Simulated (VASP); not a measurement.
# TePb (Fm-3m) in VASP: settings compared

The runs below take TePb through single point, with PBE, BLYP+D4.

All numbers are computed with VASP 6.6.1; they aren't measurements. Logs are shortened: lines on timing, memory, paths and dates and some standing lists are left out, and cuts for length are marked.

### 1 The cell of the first run

Symmetry: Fm-3m, No. 225, cubic system. Conventional cell: a = 6.462 Å, b = 6.462 Å, c = 6.462 Å, α = 90.00°, β = 90.00°, γ = 90.00°. Pb (site symmetry m-3m) has 6 Te at 3.23 Å within 4.3 Å. Within 4.3 Å of Te (site symmetry m-3m) lie 6 Pb at 3.23 Å.

### 2 Single point, PBE

Input file INCAR:

```
ALGO     = Normal         # electronic algorithm
EDIFF    = 1E-6           # SCF threshold, eV
ENCUT    = 500            # plane-wave cutoff, eV
GGA      = PE             # functional
GGA_COMPAT= False        
ISIF     = 2              # what is computed and relaxed
ISMEAR   = -1             # smearing method
LASPH    = True           # aspherical terms in the spheres
LCHARG   = True           # write CHGCAR
LELF     = True           # ELF
LREAL    = False          # projectors in reciprocal space
LVHAR    = True         
LWAVE    = False          # write WAVECAR
NBANDS   = 17             # bands
NELM     = 120            # most SCF steps
PREC     = Accurate       # precision mode
SIGMA    = 0.02           # smearing width, eV
```

Input file KPOINTS:

```
k-points
0
Gamma
  8 8 8
```

Input file POSCAR:

```
TePb
1.0
    0.0000000000      3.2310000000      3.2310000000
    3.2310000000      0.0000000000      3.2310000000
    3.2310000000      3.2310000000      0.0000000000
Pb Te
1 1
Direct
    0.0000000000      0.0000000000      0.0000000000
    0.5000000000      0.5000000000      0.5000000000
```

Potentials or basis: VASP PAW PBE potentials, release 64 (Pb_d, Te).

Command:

```console
> cat potpaw_PBE.64/Pb_d/POTCAR potpaw_PBE.64/Te/POTCAR > POTCAR
> mpirun -np 1 vasp_std > vasp.out
```

OUTCAR:

```text
EDIFF = 1E-6
   ENCUT = 500
   GGA = PE
   ISIF = 2
   ISMEAR = -1
   LASPH = True
   LREAL = False
   NELM = 120
   PREC = Accurate

 ion  position               nearest neighbor table
   1  0.000  0.000  0.000-   2 3.23   2 3.23   2 3.23   2 3.23   2 3.23   2 3.23
   2  0.500  0.500  0.500-   1 3.23   1 3.23   1 3.23   1 3.23   1 3.23   1 3.23

  LATTYP: Found a face centered cubic cell.
 ALAT       =     6.4620000000

  Lattice vectors:

 A1 = (   0.0000000000,   3.2310000000,   3.2310000000)
 A2 = (   3.2310000000,   0.0000000000,   3.2310000000)
 A3 = (   3.2310000000,   3.2310000000,   0.0000000000)

Analysis of symmetry for initial positions (statically):
=====================================================================
 Subroutine PRICEL returns:
 Original cell was already a primitive cell.

 Routine SETGRP: Setting up the symmetry group for a
 face centered cubic supercell.

 Subroutine GETGRP returns: Found 48 space group operations
 (whereof 48 operations were pure point group operations)
 out of a pool of 48 trial point group operations.

The static configuration has the point symmetry O_h .

Analysis of symmetry for dynamics (positions and initial velocities):
=====================================================================
 Subroutine PRICEL returns:
 Original cell was already a primitive cell.

 Routine SETGRP: Setting up the symmetry group for a
 face centered cubic supercell.

 Subroutine GETGRP returns: Found 48 space group operations
 (whereof 48 operations were pure point group operations)
 out of a pool of 48 trial point group operations.

The dynamic configuration has the point symmetry O_h .

 Subroutine INISYM returns: Found 48 space group operations
 (whereof 48 operations are pure point group operations),
 and found     1 'primitive' translations

----------------------------------------------------------------------------------------

                                     Primitive cell

  volume of cell :      67.4592

  direct lattice vectors                    reciprocal lattice vectors
     0.000000000  3.231000000  3.231000000    -0.154750851  0.154750851  0.154750851
     3.231000000  0.000000000  3.231000000     0.154750851 -0.154750851  0.154750851
     3.231000000  3.231000000  0.000000000     0.154750851  0.154750851 -0.154750851

  length of vectors
     4.569324020  4.569324020  4.569324020     0.268036337  0.268036337  0.268036337

  position of ions in fractional coordinates (direct lattice)
     0.000000000  0.000000000  0.000000000
     0.500000000  0.500000000  0.500000000

  ion indices of the primitive-cell ions
   primitive index   ion index
                 1           1
                 2           2

----------------------------------------------------------------------------------------

 KPOINTS: k-points

Automatic generation of k-mesh.
 Grid dimensions read from file:
 generate k-points for:    8    8    8

 Generating k-lattice:

  Cartesian coordinates                     Fractional coordinates (reciprocal lattice)
    -0.019343856  0.019343856  0.019343856     0.125000000  0.000000000  0.000000000
     0.019343856 -0.019343856  0.019343856     0.000000000  0.125000000  0.000000000
     0.019343856  0.019343856 -0.019343856     0.000000000  0.000000000  0.125000000

  Length of vectors
     0.033504542  0.033504542  0.033504542

  Shift w.r.t. Gamma in fractional coordinates (k-lattice)
     0.000000000  0.000000000  0.000000000

 Subroutine IBZKPT returns following result:
 ===========================================

 Found     29 irreducible k-points:

 Following reciprocal coordinates:
            Coordinates               Weight
  0.000000  0.000000  0.000000      1.000000
  0.125000  0.000000  0.000000      8.000000
  0.250000  0.000000  0.000000      8.000000
  0.375000  0.000000  0.000000      8.000000
  0.500000  0.000000  0.000000      4.000000
  0.125000  0.125000  0.000000      6.000000
[... 16 lines left out ...]
  0.500000  0.250000  0.125000     48.000000
 -0.375000  0.250000  0.125000     24.000000
 [... further k-points ...]
   k-points           NKPTS =     29   k-points in BZ     NKDIM =     29   number of bands    NBANDS=     17
   number of dos      NEDOS =    301   number of ions     NIONS =      2
   total plane-waves  NPLWV =  46656
   dimension x,y,z NGX =    36 NGY =   36 NGZ =   36
   dimension x,y,z NGXF=    72 NGYF=   72 NGZF=   72
   ions per type =               1   1
   NGX,Y,Z   is equivalent  to a cutoff of  13.10, 13.10, 13.10 a.u.
   NGXF,Y,Z  is equivalent  to a cutoff of  26.20, 26.20, 26.20 a.u.
 SYSTEM =  unknown system
   PREC   = accura    normal or accurate (medium, high low for compatibility)
   ISTART =      0    job   : 0-new  1-cont  2-samecut
   ICHARG =      2    charge: 1-file 2-atom 10-const
   ISPIN  =      1    spin polarized calculation?
   LNONCOLLINEAR =      F non collinear calculations
   LSORBIT =      F    spin-orbit coupling
   LASPH  =      T    aspherical Exc in radial PAW
   ENCUT  =  500.0 eV  36.75 Ry    6.06 a.u.   8.33  8.33  8.33*2*pi/ulx,y,z
   NELM   =    120;   NELMIN=  2; NELMDL= -5     # of ELM steps
   EDIFF  = 0.1E-05   stopping-criterion for ELM
   LREAL  =      F    real-space projection
   EDIFFG = 0.1E-04   stopping-criterion for IOM
   NSW    =      0    number of steps for IOM
   IBRION =     -1    ionic relax: 0-MD 1-quasi-New 2-CG
   NFREE  =      0    steps in history (QN), initial steepest desc. (CG)
   ISIF   =      2    stress and relaxation
   ISYM   =      2    0-nonsym 1-usesym 2-fastsym
   POTIM  = 0.5000    time-step for ionic-motion
   TEBEG  =    0.0;   TEEND  =   0.0 temperature during run
   PSTRESS=    0.0 pullay stress
   NELECT =      20.0000    total number of electrons
   NUPDOWN=      -1.0000    fix difference up-down
   EMIN   =  10.00;   EMAX   =-10.00  energy-range for DOS
   EFERMI =   0.00;   METHOD = LEGACY
   ISMEAR =    -1;   SIGMA  =   0.02  broadening in eV -4-tet -1-fermi 0-gaus
   EFERMI_NEDOS =   21; number of points for ismear=-14 and -15
   IALGO  =     38    algorithm
   IMIX   =      4    mixing-type and parameters
     AMIX     =   0.40;   BMIX     =  1.00
     AMIX_MAG =   1.60;   BMIX_MAG =  1.00
  volume/ion in A,a.u.               =      33.73       227.62
  Fermi-wavevector in a.u.,A,eV,Ry     =   1.091619  2.062861 16.213147  1.191633
  Thomas-Fermi vector in A             =   2.227868
   LORBIT       =      0    0 simple, 1 ext, 2 COOP (PROOUT), +10 PAW based schemes
   GGA     = PE    functional components
   LHFCALC =     F    Hartree Fock is set to
   AEXX    =    0.0000 exact exchange contribution
   IVDW    =     0    specifies the selected vdW correction
   LEPSILON=     F    determine dielectric tensor
   LRPA    =     F    only Hartree local field effects (RPA)
 non-spin polarized calculation
  energy-cutoff  :      500.00
  volume of cell :       67.46
 maximum number of plane-waves:      1732
 NGX is ok and might be reduce to    36

 number of electron      20.0000003 magnetization

 Free energy of the ion-electron system (eV)
  ---------------------------------------------------
  ext. energy  EPLUGINS =         0.00000000
  ---------------------------------------------------
  free energy    TOTEN  =        -7.50128241 eV

  energy without entropy =       -7.50128241  energy(sigma->0) =       -7.50128241

 E-fermi :   5.9880     XC(G=0):  -9.3003

 val. band max:        5.6257539718   @ k =   0.5000   0.0000   0.0000
 cond. band min:       6.3611081887   @ k =   0.5000   0.0000   0.0000
 fundamental gap:      0.7353542169
 Fermi energy:         5.9880289447

 k-point     1 :       0.0000    0.0000    0.0000
  band No.  band energies     occupation
      1     -11.0962      2.00000
      2     -11.0962      2.00000
      3     -11.0870      2.00000
      4     -11.0870      2.00000
      5     -11.0870      2.00000
      6      -6.3940      2.00000
[... 9 lines left out ...]
     16      11.4208      0.00000
     17      12.9900      0.00000

 k-point     2 :       0.1250    0.0000    0.0000
  band No.  band energies     occupation
      1     -11.0980      2.00000
      2     -11.0980      2.00000
      3     -11.0866      2.00000
      4     -11.0849      2.00000
      5     -11.0849      2.00000
      6      -6.2601      2.00000
[... 9 lines left out ...]
     16      11.7143      0.00000
     17      14.0414      0.00000

 k-point     3 :       0.2500    0.0000    0.0000
  band No.  band energies     occupation
      1     -11.1033      2.00000
      2     -11.1033      2.00000
      3     -11.0857      2.00000
      4     -11.0788      2.00000
      5     -11.0788      2.00000
      6      -5.8747      2.00000
[... 9 lines left out ...]
     16      12.5114      0.00000
     17      15.9229      0.00000

 k-point     4 :       0.3750    0.0000    0.0000
  band No.  band energies     occupation
      1     -11.1088      2.00000
      2     -11.1088      2.00000
      3     -11.0850      2.00000
      4     -11.0723      2.00000
      5     -11.0723      2.00000
      6      -5.3200      2.00000
[... 9 lines left out ...]
     16      13.7308      0.00000
     17      16.3406      0.00000

 k-point     5 :       0.5000    0.0000    0.0000
  band No.  band energies     occupation
      1     -11.1112      2.00000
      2     -11.1112      2.00000
      3     -11.0847      2.00000
      4     -11.0696      2.00000
      5     -11.0696      2.00000
      6      -4.9592      2.00000
[... 9 lines left out ...]
     16      14.8658      0.00000
     17      14.8700      0.00000

 k-point     6 :       0.1250    0.1250    0.0000
  band No.  band energies     occupation
      1     -11.1025      2.00000
      2     -11.0946      2.00000
      3     -11.0885      2.00000
      4     -11.0835      2.00000
      5     -11.0835      2.00000
      6      -6.2156      2.00000
[... 9 lines left out ...]
     16      12.2248      0.00000
     17      13.5714      0.00000

 k-point     7 :       0.2500    0.1250    0.0000
  band No.  band energies     occupation
      1     -11.1097      2.00000
      2     -11.0962      2.00000
      3     -11.0884      2.00000
      4     -11.0794      2.00000
      5     -11.0778      2.00000
      6      -5.9149      2.00000
[... 9 lines left out ...]
     16      13.0737      0.00000
     17      14.6288      0.00000

 k-point     8 :       0.3750    0.1250    0.0000
  band No.  band energies     occupation
      1     -11.1157      2.00000
      2     -11.1017      2.00000
      3     -11.0859      2.00000
      4     -11.0752      2.00000
      5     -11.0713      2.00000
      6      -5.4132      2.00000
[... 9 lines left out ...]
     16      14.2533      0.00000
     17      15.9872      0.00000
[... 203 lines left out ...]
      1     -11.1509      2.00000
      2     -11.0941      2.00000
      3     -11.0884      2.00000
      4     -11.0640      2.00000
      5     -11.0628      2.00000
      6      -4.7608      2.00000
[... 9 lines left out ...]
     16      15.8780      0.00000
     17      16.2947      0.00000

 k-point    20 :      -0.3750    0.3750    0.0000
  band No.  band energies     occupation
      1     -11.1424      2.00000
      2     -11.0948      2.00000
      3     -11.0878      2.00000
      4     -11.0681      2.00000
      5     -11.0646      2.00000
      6      -4.6176      2.00000
[... 9 lines left out ...]
     16      14.6742      0.00000
     17      16.5609      0.00000

 k-point    21 :       0.5000    0.5000    0.0000
  band No.  band energies     occupation
      1     -11.1583      2.00000
      2     -11.0969      2.00000
      3     -11.0850      2.00000
      4     -11.0611      2.00000
      5     -11.0611      2.00000
      6      -4.7110      2.00000
[... 9 lines left out ...]
     16      16.5665      0.00000
     17      16.6799      0.00000

 k-point    22 :       0.3750    0.2500    0.1250
  band No.  band energies     occupation
      1     -11.1180      2.00000
      2     -11.0974      2.00000
      3     -11.0881      2.00000
      4     -11.0748      2.00000
      5     -11.0735      2.00000
      6      -5.5556      2.00000
[... 9 lines left out ...]
     16      14.2916      0.00000
     17      14.6201      0.00000

 k-point    23 :       0.5000    0.2500    0.1250
  band No.  band energies     occupation
      1     -11.1235      2.00000
      2     -11.1017      2.00000
      3     -11.0844      2.00000
      4     -11.0733      2.00000
      5     -11.0693      2.00000
      6      -5.0623      2.00000
[... 9 lines left out ...]
     16      14.5610      0.00000
     17      15.6675      0.00000

 k-point    24 :      -0.3750    0.2500    0.1250
  band No.  band energies     occupation
      1     -11.1252      2.00000
      2     -11.1040      2.00000
      3     -11.0809      2.00000
      4     -11.0752      2.00000
      5     -11.0671      2.00000
      6      -4.7676      2.00000
[... 9 lines left out ...]
     16      15.4269      0.00000
     17      15.7349      0.00000

 [... further k-points ...]

------------------------ aborting loop because EDIFF is reached ----------------------------------------

  FORCE on cell =-STRESS in cart. coord.  units (eV):
  Direction    XX          YY          ZZ          XY          YZ          ZX
  --------------------------------------------------------------------------------------
  -------------------------------------------------------------------------------------
  Total        0.8743459      0.8743459      0.8743459      0.0000000     -0.0000000      0.0000000
  in kB       20.7660074     20.7660074     20.7660074      0.0000000     -0.0000000      0.0000000
  external PRESSURE =      20.7660074 kB  Pullay stress =       0.0000000 kB

 VOLUME and BASIS-vectors are now :
 -----------------------------------------------------------------------------
  energy-cutoff  :      500.00
  volume of cell :       67.46
      direct lattice vectors                 reciprocal lattice vectors
     0.000000000  3.231000000  3.231000000    -0.154750851  0.154750851  0.154750851
     3.231000000  0.000000000  3.231000000     0.154750851 -0.154750851  0.154750851
     3.231000000  3.231000000  0.000000000     0.154750851  0.154750851 -0.154750851

 POSITION                                       TOTAL-FORCE (eV/Angst)
 -----------------------------------------------------------------------------------
      0.00000      0.00000      0.00000         0.000000     -0.000000      0.000000
      3.23100      3.23100      3.23100        -0.000000      0.000000     -0.000000
 -----------------------------------------------------------------------------------
    total drift:                               -0.000000      0.000000      0.000000

  FREE ENERGIE OF THE ION-ELECTRON SYSTEM (eV)
  ---------------------------------------------------
  free  energy   TOTEN  =        -7.5012824077 eV

  energy  without entropy=       -7.5012824075  energy(sigma->0) =       -7.50128241
```

It took 22 s on 1 thread of Intel Xeon 8481C, shared host; peak memory 0.22 GiB.

Results:

- Free energy: -7.5013 eV
- Pressure: 2.1 GPa
- Band gap on the k mesh: 0.74 eV

Levels at points of the mesh, in eV from the valence-band top:
```csv
k point,band 7,band 8,band 9,band 10,band 11,band 12,band 13,band 14
"(0.00, 0.00, 0.00)",-5.60,-1.35,-1.35,-1.35,4.08,4.08,4.08,5.79
"(0.50, 0.00, 0.00)",-8.59,-0.89,-0.89,0.00,0.74,1.27,1.27,8.39
"(0.50, 0.50, 0.00)",-7.29,-4.50,-2.80,-2.80,3.29,5.48,5.48,6.71
```

Caveat: spin-orbit coupling is left out, which moves the levels of the heavy elements.

### 3 Single point, PBE

Input file INCAR:

```
SYSTEM = TePb
  PREC = Accurate
  ENCUT = 500
  EDIFF = 1E-6
  ISMEAR = 0
  SIGMA = 0.01
  LREAL = .False.
  LASPH = .True.
  NELM = 120
  ALGO = Normal
  ISIF = 2
  LWAVE = .False.
  LCHARG = .False.
  GGA = PE
  NBANDS = 17
  GGA_COMPAT = .False.
```

Input file KPOINTS:

```
regular mesh
0
Gamma
  4 4 4
  0 0 0
```

POSCAR is that of step 2.

Potentials or basis: VASP PAW PBE potentials, release 64 (Pb_d, Te).

Command:

```console
> cat potpaw_PBE.64/Pb_d/POTCAR potpaw_PBE.64/Te/POTCAR > POTCAR
> mpirun -np 1 vasp_std > vasp.out
```

Run time: 8.1 s. Hardware: 1 thread of Intel Xeon 8481C, shared host; peak memory 0.2 GiB.

It converged, with:

```yaml
Free_energy: -7.4939 eV
Pressure: 2.1 GPa
Band_gap_on_the_k_mesh: 0.73 eV
```

Levels at points of the mesh, in eV from the valence-band top:
```csv
k point,band 7,band 8,band 9,band 10,band 11,band 12,band 13,band 14
"(0.00, 0.00, 0.00)",-5.60,-1.35,-1.35,-1.35,4.08,4.08,4.08,5.80
"(0.50, 0.00, 0.00)",-8.59,-0.89,-0.89,0.00,0.73,1.27,1.27,8.39
"(0.50, 0.50, 0.00)",-7.30,-4.50,-2.80,-2.80,3.29,5.48,5.48,6.71
```

Caveat: the k points lie up to 0.42 Å⁻¹ apart; spin-orbit coupling is left out, which moves the levels of the heavy elements. A k mesh can miss the band edges.

(Part 1 of 2 ends here.)
